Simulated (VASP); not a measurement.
MnAs:

```
Mn As
1.0
     3.71000    0.00000    0.00000
    -1.85500    3.21295    0.00000
     0.00000    0.00000    5.69100
Mn As
2 2
Direct
  0.00000 0.00000 0.00000
  0.00000 0.00000 0.50000
  0.33333 0.66667 0.25000
  0.66667 0.33333 0.75000
```

Base run:

* Program: VASP 6.6.1
* Functional: PBE
* Potentials or basis: VASP PAW PBE potentials, release 64 (Mn_pv, As)
* Cutoff: 520 eV
* k mesh: 7 × 7 × 4
* Occupations: fermi-dirac, width 0.1 eV
* Spin: collinear spin, antiferromagnetic start
* Starting moments: [4.0, -4.0, 0.0, 0.0] μB

Its results: band gap on the k mesh zero (filled and empty bands overlap); pressure -5.4 GPa; net moment 0.00 μB per cell; site moments Mn +3.02, -3.02; As +0.00 μB.

**Question.** The run is repeated on the same cell with these changes: functional from PBE to r2SCAN; further incar settings from ALGO = Normal; EDIFF = 1e-07; NBANDS = 30 to ALGO = Normal; EDIFF = 1e-06; NBANDS = 30. What comes out?

**Answer.** Band gap on the k mesh zero (filled and empty bands overlap); pressure -0.7 GPa; net moment 0.00 μB per cell; site moments Mn +3.56, -3.56; As +0.00 μB.

Caveats: the antiferromagnetic order is the one typed at the start, and another may lie lower; the cell stands under tension (at least some runs); the PAW data sets were made with another functional, which shifts forces and pressure a little (at least some runs).

Wall times with 4 atoms in the input: PBE single point, 57 s; r2SCAN single point, 3.9 min. They ran on one MPI rank of Intel Xeon Platinum 8488C (Sapphire Rapids). Launch command: `mpirun -np 1 vasp_std > vasp.out`. This isn't a like-for-like benchmark. The hosts were shared with other jobs, which can slow a run.
